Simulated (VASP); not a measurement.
# Mn (P6_3/mmc) in VASP: notebook

Runs on Mn. Level: BLYP. Tasks: single point.

Everything below comes from runs of VASP 6.6.1. Logs are shortened: lines on timing, memory, paths and dates and some standing lists are left out, and cuts for length are marked.

## (1) The cell of the first run

The structure is hexagonal, space group P6_3/mmc (No. 194). Conventional cell: a = 2.617 Å, b = 2.617 Å, c = 8.465 Å, α = 90.00°, β = 90.00°, γ = 120.00°. Mn (site symmetry -3m) has 12 Mn at 2.60 to 2.62 Å within 3.4 Å. Within 3.4 Å of Mn (site symmetry -6m2) lie 12 Mn at 2.60 to 2.62 Å.

This isn't the form of Mn at room conditions, which is a 58-atom cubic cell.

## (2) Single point, BLYP, collinear spin, ferrimagnetic start (12.55 Å³/atom)

Input file INCAR:

```
SYSTEM = Mn
PREC = Accurate
ENCUT = 520
EDIFF = 1E-7
ISMEAR = -1
SIGMA = 0.05
LREAL = .FALSE.
LASPH = .TRUE.
NELM = 150
ALGO = Normal
ISIF = 2
LWAVE = .FALSE.
LCHARG = .TRUE.
ISPIN = 2
MAGMOM = 0.753 0.753 -0.671 -0.671
LORBIT = 11
LMAXMIX = 4
GGA = B5
ALDAX = 1.0
AGGAX = 1.0
AGGAC = 1.0
ALDAC = 0.0
LELF = .TRUE.
LVHAR = .TRUE.
NBANDS = 38
```

Input file KPOINTS:

```
regular mesh
0
G
  16 16 5
  0 0 0
```

Input file POSCAR:

```
Mn
1.0
    2.6167075152      0.0000000000      0.0000000000
   -1.3083537576      2.2661351824      0.0000000000
    0.0000000000      0.0000000000      8.4654132997
Mn
4
Direct
    1.0000000000      1.0000000000      1.0000000000
    1.0000000000      1.0000000000      0.5000000000
    0.3333333333      0.6666666667      0.2500000000
    0.6666666667      0.3333333333      0.7500000000
```

Potentials or basis: VASP PAW PBE potentials, release 64 (Mn_pv).

On the command line:

```console
> cat potpaw_PBE.64/Mn_pv/POTCAR > POTCAR
> mpirun -np 1 vasp_std > vasp.out
```

OUTCAR:

```text
SYSTEM = Mn
   PREC = Accurate
   ENCUT = 520
   EDIFF = 1E-7
   ISMEAR = -1
   LREAL = .FALSE.
   LASPH = .TRUE.
   NELM = 150
   ISIF = 2
   ISPIN = 2
   LORBIT = 11
   GGA = B5

 ion  position               nearest neighbor table
   1  0.000  0.000  0.000-   3 2.60   4 2.60   3 2.60   4 2.60   4 2.60   3 2.60
   2  0.000  0.000  0.500-   3 2.60   4 2.60   3 2.60   4 2.60   4 2.60   3 2.60
   3  0.333  0.667  0.250-   1 2.60   2 2.60   1 2.60   2 2.60   1 2.60   2 2.60
   4  0.667  0.333  0.750-   1 2.60   2 2.60   1 2.60   2 2.60   1 2.60   2 2.60

  LATTYP: Found a hexagonal cell.
 ALAT       =     2.6167075152
 C/A-ratio  =     3.2351392926

  Lattice vectors:

 A1 = (   2.6167075152,   0.0000000000,   0.0000000000)
 A2 = (  -1.3083537576,   2.2661351824,   0.0000000000)
 A3 = (   0.0000000000,   0.0000000000,   8.4654132997)

Analysis of symmetry for initial positions (statically):
=====================================================================
 Subroutine PRICEL returns:
 Original cell was already a primitive cell.

 Routine SETGRP: Setting up the symmetry group for a
 hexagonal supercell.

 Subroutine GETGRP returns: Found 24 space group operations
 (whereof 12 operations were pure point group operations)
 out of a pool of 24 trial point group operations.

The static configuration has the point symmetry D_3d.
 The point group associated with its full space group is D_6h.

Analysis of symmetry for dynamics (positions and initial velocities):
=====================================================================
 Subroutine PRICEL returns:
 Original cell was already a primitive cell.

 Routine SETGRP: Setting up the symmetry group for a
 hexagonal supercell.

 Subroutine GETGRP returns: Found 24 space group operations
 (whereof 12 operations were pure point group operations)
 out of a pool of 24 trial point group operations.

The dynamic configuration has the point symmetry D_3d.
 The point group associated with its full space group is D_6h.

Analysis of structural, dynamic, and magnetic symmetry:
=====================================================================
 Subroutine PRICEL returns:
 Original cell was already a primitive cell.

 Routine SETGRP: Setting up the symmetry group for a
 hexagonal supercell.

 Subroutine GETGRP returns: Found 24 space group operations
 (whereof 12 operations were pure point group operations)
 out of a pool of 24 trial point group operations.

The overall configuration has the point symmetry D_3d.
 The point group associated with its full space group is D_6h.

 Subroutine INISYM returns: Found 24 space group operations
[... 124 lines left out ...]
  Thomas-Fermi vector in A             =   2.744376
   LORBIT       =     11    0 simple, 1 ext, 2 COOP (PROOUT), +10 PAW based schemes
   GGA     = B5    functional components
   LHFCALC =     F    Hartree Fock is set to
   AEXX    =    0.0000 exact exchange contribution
   IVDW    =     0    specifies the selected vdW correction
   LEPSILON=     F    determine dielectric tensor
   LRPA    =     F    only Hartree local field effects (RPA)
 spin polarized calculation
  energy-cutoff  :      520.00
  volume of cell :       50.20
 maximum number of plane-waves:      1382
 NGX is ok and might be reduce to    20

 number of electron      52.0000004 magnetization       0.1745400

 Free energy of the ion-electron system (eV)
  ---------------------------------------------------
  ext. energy  EPLUGINS =         0.00000000
  ---------------------------------------------------
  free energy    TOTEN  =       -30.88674614 eV

  energy without entropy =      -30.83751817  energy(sigma->0) =      -30.86213215

 E-fermi :   9.0108     XC(G=0): -12.5077

 val. band max:        9.0078574363   @ k =   0.4375   0.1250   0.2000
 cond. band min:       9.0113282794   @ k =   0.2500   0.0625   0.2000
 fundamental gap:      0.0034708431
 Fermi energy:         9.0107701392

 spin component 1

 k-point     1 :       0.0000    0.0000    0.0000
  band No.  band energies     occupation
      1     -39.5756      1.00000
      2     -39.5474      1.00000
      3     -39.2658      1.00000
      4     -39.2658      1.00000
      5     -39.2651      1.00000
      6     -39.2651      1.00000
[... 973 lines left out ...]
     37      17.3719      0.00000
     38      19.0702      0.00000

 [... further k-points ...]

 spin component 2

 k-point     1 :       0.0000    0.0000    0.0000
  band No.  band energies     occupation
      1     -39.5708      1.00000
      2     -39.5431      1.00000
      3     -39.2202      1.00000
      4     -39.2202      1.00000
      5     -39.2195      1.00000
      6     -39.2195      1.00000
[... 973 lines left out ...]
     37      17.3988      0.00000
     38      19.0528      0.00000

 [... further k-points ...]
[... 5 lines left out ...]
  --------------------------------------------------------------------------------------
  -------------------------------------------------------------------------------------
  Total       -4.3461842     -4.3461842     -3.7032317      0.0000000      0.0000000      0.0000000
  in kB     -138.7169552   -138.7169552   -118.1958725      0.0000000      0.0000000      0.0000000
  external PRESSURE =    -131.8765943 kB  Pullay stress =       0.0000000 kB

 VOLUME and BASIS-vectors are now :
 -----------------------------------------------------------------------------
  energy-cutoff  :      520.00
  volume of cell :       50.20
      direct lattice vectors                 reciprocal lattice vectors
     2.616707515  0.000000000  0.000000000     0.382159639  0.220639971  0.000000000
    -1.308353758  2.266135182  0.000000000     0.000000000  0.441279941  0.000000000
     0.000000000  0.000000000  8.465413300     0.000000000  0.000000000  0.118127723

 POSITION                                       TOTAL-FORCE (eV/Angst)
 -----------------------------------------------------------------------------------
      0.00000      0.00000      0.00000         0.000000      0.000000      0.000000
      0.00000      0.00000      4.23271         0.000000      0.000000      0.000000
     -0.00000      1.51076      2.11635         0.000000      0.000000     -0.000000
      1.30835      0.75538      6.34906        -0.000000      0.000000     -0.000000
 -----------------------------------------------------------------------------------
    total drift:                                0.000000     -0.000000      0.000000

  FREE ENERGIE OF THE ION-ELECTRON SYSTEM (eV)
  ---------------------------------------------------
  free  energy   TOTEN  =       -30.8867461381 eV

  energy  without entropy=      -30.8375181691  energy(sigma->0) =      -30.86213215

 total charge

# of ion       s       p       d       tot
------------------------------------------
    1        0.374   6.300   5.104  11.779
    2        0.374   6.300   5.104  11.779
    3        0.375   6.300   5.101  11.776
    4        0.375   6.300   5.101  11.776
--------------------------------------------------
tot          1.498  25.201  20.410  47.109

 magnetization (x)

# of ion       s       p       d       tot
------------------------------------------
    1        0.011   0.017   1.607   1.635
    2        0.011   0.017   1.607   1.635
    3       -0.010  -0.019  -1.523  -1.552
    4       -0.010  -0.019  -1.523  -1.552
--------------------------------------------------
tot          0.002  -0.004   0.169   0.168
```

stdout:

```text
POSCAR found type information on POSCAR Mn
 POSCAR found :  1 types and       4 ions
 scaLAPACK will be used
 -----------------------------------------------------------------------------
|                                                                             |
|                                                                             |
|     You enforced a specific xc type in the INCAR file but a different       |
|     I HOPE YOU KNOW WHAT YOU ARE DOING!                                     |
|                                                                             |
 -----------------------------------------------------------------------------

 LDA part: xc-table for (Slater(with rela. corr.)+VWN5), standard interpolation
 POSCAR, INCAR and KPOINTS ok, starting setup
 FFT: planning ... GRIDC
 FFT: planning ... GRID_SOFT
 FFT: planning ... GRID
 WAVECAR not read
 entering main loop
```

Run time: 7.3 min. Hardware: 1 thread of Intel Xeon (Emerald Rapids), shared host; peak memory 0.34 GiB.

What came out:

| Property | Result |
| --- | --- |
| Free energy | -30.8867 eV |
| Pressure | -13.2 GPa |
| Net moment | 0.17 μB per cell |
| Site moments | Mn +1.64, -1.55 (each value once) μB |
| Valence electrons inside the program's atomic spheres | Mn 11.78 |

Stress tensor (GPa, compression positive):
```
-13.87   0.00   0.00
  0.00 -13.87   0.00
  0.00   0.00 -11.82
```

Caveat: the cell stands under tension; the PAW data sets were made with another functional, which shifts forces and pressure a little.

## (3) Single point, BLYP, collinear spin, ferrimagnetic start (11.65 Å³/atom)

This run uses another cell than the first one, of 11.65 Å³/atom.

Input file INCAR:

```
  AGGAC = 1.0
  AGGAX = 1.0
  ALDAC = 0.0
  ALDAX = 1.0
  ALGO = Normal
  EDIFF = 1E-6
  ENCUT = 520
  GGA = B5
  ISIF = 2
  ISMEAR = -1
  ISPIN = 2
  LASPH = True
  LCHARG = False
  LMAXMIX = 4
  LORBIT = 11
  LREAL = False
  LWAVE = False
  MAGMOM = 0.753 0.753 -0.671 -0.671
  NBANDS = 38
  NELM = 150
  PREC = Accurate
  SIGMA = 0.05
```

Input file KPOINTS:

```
k-points
0
Gamma
  16 16 5
```

Input file POSCAR:

```
Mn
1.0
    2.5528597376      0.0000000000      0.0000000000
   -1.2764298688      2.2108413851      0.0000000000
    0.0000000000      0.0000000000      8.2588568456
Mn
4
Direct
    1.0000000000      1.0000000000      1.0000000000
    1.0000000000      1.0000000000      0.5000000000
    0.3333333333      0.6666666667      0.2500000000
    0.6666666667      0.3333333333      0.7500000000
```

Potentials or basis: VASP PAW PBE potentials, release 64 (Mn_pv).

On the command line:

```console
> cat potpaw_PBE.64/Mn_pv/POTCAR > POTCAR
> mpirun -np 1 vasp_std > vasp.out
```

Run time: 7.7 min. Hardware: 1 thread of Intel Xeon (Emerald Rapids), shared host; peak memory 0.33 GiB.

The run converged. Its results:

```
Free energy                                           : -31.1141 eV
Pressure                                              : -6.0 GPa
Net moment                                            : 0.09 μB per cell
Site moments                                          : Mn +1.07, -1.03 (each value once) μB
Valence electrons inside the program's atomic spheres : Mn 11.89, 11.88 (each value once)
```

Stress tensor (GPa, compression positive):
```
-6.34  0.00  0.00
 0.00 -6.34  0.00
 0.00  0.00 -5.25
```

Levels at points of the mesh, in eV from the Fermi level:
Spin up:
```tsv
k point	band 23	band 24	band 25	band 26	band 27	band 28	band 29	band 30
(0.00, 0.00, 0.00)	-0.88	-0.77	-0.77	-0.29	-0.29	-0.20	-0.20	0.65
(0.50, 0.00, 0.00)	-0.58	-0.48	0.69	1.14	1.16	1.47	1.51	1.83
```
Spin down:
| k point | band 24 | band 25 | band 26 | band 27 | band 28 | band 29 |
| --- | --- | --- | --- | --- | --- | --- |
| (0.00, 0.00, 0.00) | -0.93 | -0.91 | -0.28 | -0.28 | 0.05 | 0.05 |
| (0.50, 0.00, 0.00) | -0.39 | 0.69 | 1.21 | 1.26 | 1.29 | 1.68 |

Caveat: the cell stands under tension; the PAW data sets were made with another functional, which shifts forces and pressure a little.
